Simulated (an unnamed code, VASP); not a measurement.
# Zr8N: VASP beside the unnamed code

```
Zr N
1.0
     6.36642    0.00000    0.00000
    -3.18321    5.51349    0.00000
     0.00000    0.00000   26.33879
Zr N
16 2
Direct
  0.33333 0.16667 0.15187
  0.33333 0.66667 0.15187
  0.83333 0.16667 0.15187
  0.83333 0.66667 0.15187
  0.16667 0.33333 0.24897
  0.16667 0.83333 0.24897
  0.66667 0.33333 0.24897
  0.66667 0.83333 0.24897
  0.33333 0.16667 0.34871
  0.33333 0.66667 0.34871
  0.83333 0.16667 0.34871
  0.83333 0.66667 0.34871
  0.16667 0.33333 0.44189
  0.16667 0.83333 0.44189
  0.66667 0.33333 0.44189
  0.66667 0.83333 0.44189
  0.33333 0.41667 0.57857
  0.33333 0.41667 0.62033
```

Alike in both runs: task single point; functional PBE; dispersion D3(BJ); k mesh 6 × 6 × 1; occupations gaussian, width 0.1 eV; no spin polarisation.

```csv
,VASP,unnamed code
version,VASP 6.6.1,unnamed code
potentials or method,"VASP PAW PBE potentials, release 64 (Zr_sv, N)","scalar-relativistic, plane waves, PAW"
plane-wave cutoff (eV),520,420
valence electrons in the cell,202,202
```

```tsv
	VASP	unnamed code	unnamed code less VASP
gap on the k mesh at the Fermi level (eV)	none	none	-
rms of the force components (eV/Å)	0.462	0.185	-0.2774
work function, face that differs most (eV)	4.21	4.21	+0.001
```

Atom by atom the forces differ by 0.344 eV/Å (rms over components). A gap of «none» marks a metal or a gap that the smearing closes. One of these differences is far larger than is usual between the two programs; its cause wasn't traced.

Noted on VASP's run: the standard files for N, O and F lose accuracy on very short bonds.

Run times:

- unnamed code: 67 s of wall time on 4 threads of an Arm Neoverse N1, started by `dft run input.yaml --threads 4 --pin off --max-ram 12288MiB --backend cpu --events-out ev --progress --plain --runs-dir out`.

Each run was timed once on a shared host, so it is rough. A run may also have computed things that aren't shown. The unnamed code was a development build. These times show the scale of the cost.
